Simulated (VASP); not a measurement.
# ZnSe in VASP: notebook

Runs on ZnSe. Level: PBE. Tasks: single point.

Program: VASP 6.6.1. These are calculated values, not measurements. Logs are shortened: lines on timing, memory, paths and dates and some standing lists are left out, and cuts for length are marked.

### Step 1. The cell of the first run

The cell holds a slab with vacuum, 8 atoms: a = 4.054 Å, b = 5.733 Å, c = 22.080 Å, α = 90.00°, β = 90.00°, γ = 90.00°.

### Step 2. Single point, PBE

INCAR reads:

```
SYSTEM = ZnSe
PREC = Accurate
ENCUT = 520
EDIFF = 1E-6
ISMEAR = -1
SIGMA = 0.02
LREAL = .FALSE.
LASPH = .TRUE.
NELM = 80
ALGO = Normal
ISIF = 2
LWAVE = .FALSE.
LCHARG = .TRUE.
LDIPOL = .TRUE.
IDIPOL = 3
DIPOL = 0.5 0.5 0.500
GGA = PE
LELF = .TRUE.
LVHAR = .TRUE.
LVACPOTAV = .TRUE.
NBANDS = 46
```

KPOINTS reads:

```
Automatic mesh
0
G
  6 5 1
  0 0 0
```

POSCAR reads:

```
ZnSe
1.0
    4.0536314796      0.0000000000      0.0000000000
    0.0000000000      5.7327006153      0.0000000000
    0.0000000000      0.0000000000     22.0804000000
Zn Se
4 4
Direct
    0.0000000000      0.8750000000      0.3623112077
    0.5000000000      0.3750000000      0.4541037355
    0.0000000000      0.8750000000      0.5458962639
    0.5000000000      0.3750000000      0.6376887923
    0.5000000000      0.6250000000      0.3623112077
    0.0000000000      0.1250000000      0.4541037355
    0.5000000000      0.6250000000      0.5458962639
    0.0000000000      0.1250000000      0.6376887923
```

Potentials or basis: VASP PAW PBE potentials, release 64 (Zn, Se).

On the command line:

```bash
> cat potpaw_PBE.64/Zn/POTCAR potpaw_PBE.64/Se/POTCAR > POTCAR
> mpirun -np 1 vasp_std > vasp.out
```

OUTCAR:

```text
SYSTEM = ZnSe
   PREC = Accurate
   ENCUT = 520
   EDIFF = 1E-6
   ISMEAR = -1
   LREAL = .FALSE.
   LASPH = .TRUE.
   NELM = 80
   ISIF = 2
   GGA = PE

 ion  position               nearest neighbor table
   1  0.000  0.875  0.362-   6 2.48   5 2.48   5 2.48
   2  0.500  0.375  0.454-   5 2.48   6 2.48   6 2.48   7 2.48
   3  0.000  0.875  0.546-   7 2.48   7 2.48   8 2.48   6 2.48
   4  0.500  0.375  0.638-   8 2.48   8 2.48   7 2.48
   5  0.500  0.625  0.362-   2 2.48   1 2.48   1 2.48
   6  0.000  0.125  0.454-   1 2.48   2 2.48   2 2.48   3 2.48
   7  0.500  0.625  0.546-   3 2.48   3 2.48   4 2.48   2 2.48
   8  0.000  0.125  0.638-   4 2.48   4 2.48   3 2.48

  LATTYP: Found a simple orthorhombic cell.
 ALAT       =     4.0536314796
 B/A-ratio  =     1.4142135624
 C/A-ratio  =     5.4470664418

  Lattice vectors:

 A1 = (   4.0536314796,   0.0000000000,   0.0000000000)
 A2 = (   0.0000000000,   5.7327006153,   0.0000000000)
 A3 = (   0.0000000000,   0.0000000000,  22.0804000000)

Analysis of symmetry for initial positions (statically):
=====================================================================
 Subroutine PRICEL returns:
 Original cell was already a primitive cell.

 Routine SETGRP: Setting up the symmetry group for a
 simple orthorhombic supercell.

 Subroutine GETGRP returns: Found  4 space group operations
 (whereof  2 operations were pure point group operations)
 out of a pool of  8 trial point group operations.

The static configuration has the point symmetry C_1h.
 The point group associated with its full space group is C_2v.

Analysis of symmetry for dynamics (positions and initial velocities):
=====================================================================
 Subroutine PRICEL returns:
 Original cell was already a primitive cell.

 Routine SETGRP: Setting up the symmetry group for a
 simple orthorhombic supercell.

 Subroutine GETGRP returns: Found  4 space group operations
 (whereof  2 operations were pure point group operations)
 out of a pool of  8 trial point group operations.

The dynamic configuration has the point symmetry C_1h.
 The point group associated with its full space group is C_2v.

 Subroutine INISYM returns: Found  4 space group operations
 (whereof  2 operations are pure point group operations),
 and found     1 'primitive' translations

----------------------------------------------------------------------------------------

                                     Primitive cell

  volume of cell :     513.1100

  direct lattice vectors                    reciprocal lattice vectors
     4.053631480  0.000000000  0.000000000     0.246692381  0.000000000  0.000000000
     0.000000000  5.732700615  0.000000000     0.000000000  0.174437855  0.000000000
     0.000000000  0.000000000 22.080400000     0.000000000  0.000000000  0.045289035

  length of vectors
     4.053631480  5.732700615 22.080400000     0.246692381  0.174437855  0.045289035

  position of ions in fractional coordinates (direct lattice)
     0.000000000  0.875000000  0.362311208
     0.500000000  0.375000000  0.454103735
     0.000000000  0.875000000  0.545896264
     0.500000000  0.375000000  0.637688792
     0.500000000  0.625000000  0.362311208
     0.000000000  0.125000000  0.454103735
     0.500000000  0.625000000  0.545896264
     0.000000000  0.125000000  0.637688792

  ion indices of the primitive-cell ions
   primitive index   ion index
                 1           1
                 2           2
                 3           3
                 4           4
                 5           5
                 6           6
                 7           7
                 8           8

----------------------------------------------------------------------------------------

 KPOINTS: Automatic mesh

Automatic generation of k-mesh.
 Grid dimensions read from file:
 generate k-points for:    6    5    1

 Generating k-lattice:

  Cartesian coordinates                     Fractional coordinates (reciprocal lattice)
     0.041115397  0.000000000  0.000000000     0.166666667  0.000000000  0.000000000
     0.000000000  0.034887571  0.000000000     0.000000000  0.200000000  0.000000000
     0.000000000  0.000000000  0.045289035     0.000000000  0.000000000  1.000000000

  Length of vectors
     0.041115397  0.034887571  0.045289035

  Shift w.r.t. Gamma in fractional coordinates (k-lattice)
     0.000000000  0.000000000  0.000000000

 Subroutine IBZKPT returns following result:
 ===========================================

 Found     12 irreducible k-points:

 Following reciprocal coordinates:
            Coordinates               Weight
  0.000000  0.000000  0.000000      1.000000
  0.166667  0.000000  0.000000      2.000000
  0.333333  0.000000  0.000000      2.000000
  0.500000  0.000000  0.000000      1.000000
  0.000000  0.200000  0.000000      2.000000
  0.166667  0.200000  0.000000      4.000000
  0.333333  0.200000  0.000000      4.000000
  0.500000  0.200000  0.000000      2.000000
  0.000000  0.400000  0.000000      2.000000
  0.166667  0.400000  0.000000      4.000000
  0.333333  0.400000  0.000000      4.000000
  0.500000  0.400000  0.000000      2.000000
   k-points           NKPTS =     12   k-points in BZ     NKDIM =     12   number of bands    NBANDS=     46
   number of dos      NEDOS =    301   number of ions     NIONS =      8
   total plane-waves  NPLWV = 241920
   dimension x,y,z NGX =    30 NGY =   48 NGZ =  168
   dimension x,y,z NGXF=    60 NGYF=   96 NGZF=  336
   ions per type =               4   4
   NGX,Y,Z   is equivalent  to a cutoff of  12.30, 13.92, 12.65 a.u.
   NGXF,Y,Z  is equivalent  to a cutoff of  24.61, 27.84, 25.30 a.u.
 SYSTEM =  ZnSe
   PREC   = accura    normal or accurate (medium, high low for compatibility)
   ISTART =      0    job   : 0-new  1-cont  2-samecut
   ICHARG =      2    charge: 1-file 2-atom 10-const
   ISPIN  =      1    spin polarized calculation?
   LNONCOLLINEAR =      F non collinear calculations
   LSORBIT =      F    spin-orbit coupling
   LASPH  =      T    aspherical Exc in radial PAW
   ENCUT  =  520.0 eV  38.22 Ry    6.18 a.u.   7.54 10.66 41.05*2*pi/ulx,y,z
   NELM   =     80;   NELMIN=  2; NELMDL= -5     # of ELM steps
   EDIFF  = 0.1E-05   stopping-criterion for ELM
   LREAL  =      F    real-space projection
   EDIFFG = 0.1E-04   stopping-criterion for IOM
   NSW    =      0    number of steps for IOM
   IBRION =     -1    ionic relax: 0-MD 1-quasi-New 2-CG
   NFREE  =      0    steps in history (QN), initial steepest desc. (CG)
   ISIF   =      2    stress and relaxation
   ISYM   =      2    0-nonsym 1-usesym 2-fastsym
   POTIM  = 0.5000    time-step for ionic-motion
   TEBEG  =    0.0;   TEEND  =   0.0 temperature during run
   PSTRESS=    0.0 pullay stress
   NELECT =      72.0000    total number of electrons
   NUPDOWN=      -1.0000    fix difference up-down
   EMIN   =  10.00;   EMAX   =-10.00  energy-range for DOS
   EFERMI =   0.00;   METHOD = LEGACY
   ISMEAR =    -1;   SIGMA  =   0.02  broadening in eV -4-tet -1-fermi 0-gaus
   EFERMI_NEDOS =   21; number of points for ismear=-14 and -15
   IALGO  =     38    algorithm
   IMIX   =      4    mixing-type and parameters
     AMIX     =   0.40;   BMIX     =  1.00
     AMIX_MAG =   1.60;   BMIX_MAG =  1.00
  volume/ion in A,a.u.               =      64.14       432.83
  Fermi-wavevector in a.u.,A,eV,Ry     =   0.850711  1.607611  9.846667  0.723710
  Thomas-Fermi vector in A             =   1.966731
   LORBIT       =      0    0 simple, 1 ext, 2 COOP (PROOUT), +10 PAW based schemes
   GGA     = PE    functional components
[... 5 lines left out ...]
 non-spin polarized calculation
  energy-cutoff  :      520.00
  volume of cell :      513.11
 maximum number of plane-waves:     13860
   NGX = 15   NGY = 21   NGZ = 83

 number of electron      72.0000027 magnetization

 dipolmoment           0.000000      0.000000      0.000000 electrons x Angstroem

 Free energy of the ion-electron system (eV)
  ---------------------------------------------------
  ext. energy  EPLUGINS =         0.00000000
  ---------------------------------------------------
  free energy    TOTEN  =       -22.26807288 eV

  energy without entropy =      -22.26807288  energy(sigma->0) =      -22.26807288

 E-fermi :  -2.3737     XC(G=0):  -4.0050

 val. band max:       -2.8252237197   @ k =   0.0000   0.0000   0.0000
 cond. band min:      -1.7292614245   @ k =   0.0000   0.0000   0.0000
 fundamental gap:      1.0959622952
 Fermi energy:        -2.3736906920

 k-point     1 :       0.0000    0.0000    0.0000
  band No.  band energies     occupation
      1     -15.6499      2.00000
      2     -15.1379      2.00000
      3     -14.5602      2.00000
      4     -14.5276      2.00000
      5      -9.2664      2.00000
      6      -9.2413      2.00000
[... 38 lines left out ...]
     45       2.9108      0.00000
     46       3.0446      0.00000

 k-point     2 :       0.1667    0.0000    0.0000
  band No.  band energies     occupation
      1     -15.5501      2.00000
      2     -15.0832      2.00000
      3     -14.5213      2.00000
      4     -14.4779      2.00000
      5      -9.2552      2.00000
      6      -9.2379      2.00000
[... 38 lines left out ...]
     45       2.4705      0.00000
     46       2.6906      0.00000

 k-point     3 :       0.3333    0.0000    0.0000
  band No.  band energies     occupation
      1     -15.3050      2.00000
      2     -15.0015      2.00000
      3     -14.4325      2.00000
      4     -14.3840      2.00000
      5      -9.2302      2.00000
      6      -9.2045      2.00000
[... 38 lines left out ...]
     45       2.9380      0.00000
     46       3.2161      0.00000

 k-point     4 :       0.5000    0.0000    0.0000
  band No.  band energies     occupation
      1     -15.0679      2.00000
      2     -15.0679      2.00000
      3     -14.3597      2.00000
      4     -14.3597      2.00000
      5      -9.2075      2.00000
      6      -9.2075      2.00000
[... 38 lines left out ...]
     45       3.4094      0.00000
     46       3.4094      0.00000

 k-point     5 :       0.0000    0.2000    0.0000
  band No.  band energies     occupation
      1     -15.5855      2.00000
      2     -15.1492      2.00000
      3     -14.6009      2.00000
      4     -14.5507      2.00000
      5      -9.2545      2.00000
      6      -9.2374      2.00000
[... 38 lines left out ...]
     45       3.1239      0.00000
     46       3.1276      0.00000

 k-point     6 :       0.1667    0.2000    0.0000
  band No.  band energies     occupation
      1     -15.4924      2.00000
      2     -15.0986      2.00000
      3     -14.5497      2.00000
      4     -14.4975      2.00000
      5      -9.2432      2.00000
      6      -9.2299      2.00000
[... 38 lines left out ...]
     45       2.8655      0.00000
     46       2.9513      0.00000

 k-point     7 :       0.3333    0.2000    0.0000
  band No.  band energies     occupation
      1     -15.2686      2.00000
      2     -15.0192      2.00000
      3     -14.4358      2.00000
      4     -14.3930      2.00000
      5      -9.2236      2.00000
      6      -9.2049      2.00000
[... 38 lines left out ...]
     45       3.1502      0.00000
     46       3.1881      0.00000

 k-point     8 :       0.5000    0.2000    0.0000
  band No.  band energies     occupation
      1     -15.0641      2.00000
      2     -15.0641      2.00000
      3     -14.3569      2.00000
      4     -14.3569      2.00000
      5      -9.2072      2.00000
      6      -9.2072      2.00000
[... 38 lines left out ...]
     45       3.7075      0.00000
     46       3.7075      0.00000

 k-point     9 :       0.0000    0.4000    0.0000
  band No.  band energies     occupation
      1     -15.4190      2.00000
      2     -15.2366      2.00000
      3     -14.6421      2.00000
      4     -14.6062      2.00000
      5      -9.2335      2.00000
      6      -9.2320      2.00000
[... 38 lines left out ...]
     45       2.9050      0.00000
     46       3.4551      0.00000

 k-point    10 :       0.1667    0.4000    0.0000
  band No.  band energies     occupation
      1     -15.3446      2.00000
      2     -15.1832      2.00000
      3     -14.5755      2.00000
      4     -14.5440      2.00000
      5      -9.2242      2.00000
      6      -9.2211      2.00000
[... 38 lines left out ...]
     45       3.2660      0.00000
     46       3.2759      0.00000

 k-point    11 :       0.3333    0.4000    0.0000
  band No.  band energies     occupation
      1     -15.1780      2.00000
      2     -15.0803      2.00000
      3     -14.4334      2.00000
      4     -14.4148      2.00000
      5      -9.2157      2.00000
      6      -9.2109      2.00000
[... 38 lines left out ...]
     45       3.4555      0.00000
     46       3.6001      0.00000

 k-point    12 :       0.5000    0.4000    0.0000
  band No.  band energies     occupation
      1     -15.0578      2.00000
      2     -15.0578      2.00000
      3     -14.3524      2.00000
      4     -14.3524      2.00000
      5      -9.2113      2.00000
      6      -9.2113      2.00000
[... 38 lines left out ...]
     45       3.8827      0.00000
     46       3.8827      0.00000

------------------------ aborting loop because EDIFF is reached ----------------------------------------

  FORCE on cell =-STRESS in cart. coord.  units (eV):
  Direction    XX          YY          ZZ          XY          YZ          ZX
  --------------------------------------------------------------------------------------
  -------------------------------------------------------------------------------------
  Total       -2.3652028     -2.2101925     -0.4297983      0.0000000      0.0000000      0.0000000
  in kB       -7.3853061     -6.9012890     -1.3420381      0.0000000      0.0000000      0.0000000
  external PRESSURE =      -5.2095444 kB  Pullay stress =       0.0000000 kB

 VOLUME and BASIS-vectors are now :
 -----------------------------------------------------------------------------
  energy-cutoff  :      520.00
  volume of cell :      513.11
      direct lattice vectors                 reciprocal lattice vectors
     4.053631480  0.000000000  0.000000000     0.246692381  0.000000000  0.000000000
     0.000000000  5.732700615  0.000000000     0.000000000  0.174437855  0.000000000
     0.000000000  0.000000000 22.080400000     0.000000000  0.000000000  0.045289035

 POSITION                                       TOTAL-FORCE (eV/Angst)
 -----------------------------------------------------------------------------------
      0.00000      5.01611      7.99998         0.000000     -0.965444      1.038839
      2.02682      2.14976     10.02679         0.000000      0.088226     -0.076840
      0.00000      5.01611     12.05361         0.000000      0.088226      0.076840
      2.02682      2.14976     14.08042         0.000000     -0.965444     -1.038839
      2.02682      3.58294      7.99998         0.000000      0.491167     -0.798030
      0.00000      0.71659     10.02679         0.000000      0.386051     -0.437585
      2.02682      3.58294     12.05361         0.000000      0.386051      0.437585
      0.00000      0.71659     14.08042         0.000000      0.491167      0.798030
 -----------------------------------------------------------------------------------
    total drift:                                0.000000      0.000231      0.000017

  FREE ENERGIE OF THE ION-ELECTRON SYSTEM (eV)
  ---------------------------------------------------
  free  energy   TOTEN  =       -22.2680728757 eV

  energy  without entropy=      -22.2680728757  energy(sigma->0) =      -22.26807288

 vacuum level on the upper side and lower side of the slab         2.385         2.385
```

It took 14 min on 1 thread of Intel Xeon Platinum 8259CL at 2.50GHz (Skylake/Cascade Lake), shared host; peak memory 0.63 GiB.

What came out:

| Quantity | Value |
| --- | --- |
| Free energy | -22.2681 eV |
| Largest force | 1.418 eV/Å |
| Band gap on the k mesh | 1.10 eV |

Forces in eV/Å, atoms in the order of the input:
```
Zn   0.000 -0.965  1.039
Zn   0.000  0.088 -0.077
Zn   0.000  0.088  0.077
Zn   0.000 -0.965 -1.039
Se   0.000  0.491 -0.798
Se   0.000  0.386 -0.438
Se   0.000  0.386  0.438
Se   0.000  0.491  0.798
```

Levels at points of the mesh, in eV from the valence-band top:
```csv
k point,band 32,band 33,band 34,band 35,band 36,band 37,band 38,band 39,band 40,band 41
"(0.00, 0.00, 0.00)",-0.99,-0.40,-0.39,-0.27,0.00,1.10,2.16,3.54,3.72,4.18
"(0.50, 0.00, 0.00)",-1.90,-1.56,-1.56,-0.49,-0.49,2.37,2.37,3.74,3.74,4.13
```

[end of part 1 of 2]
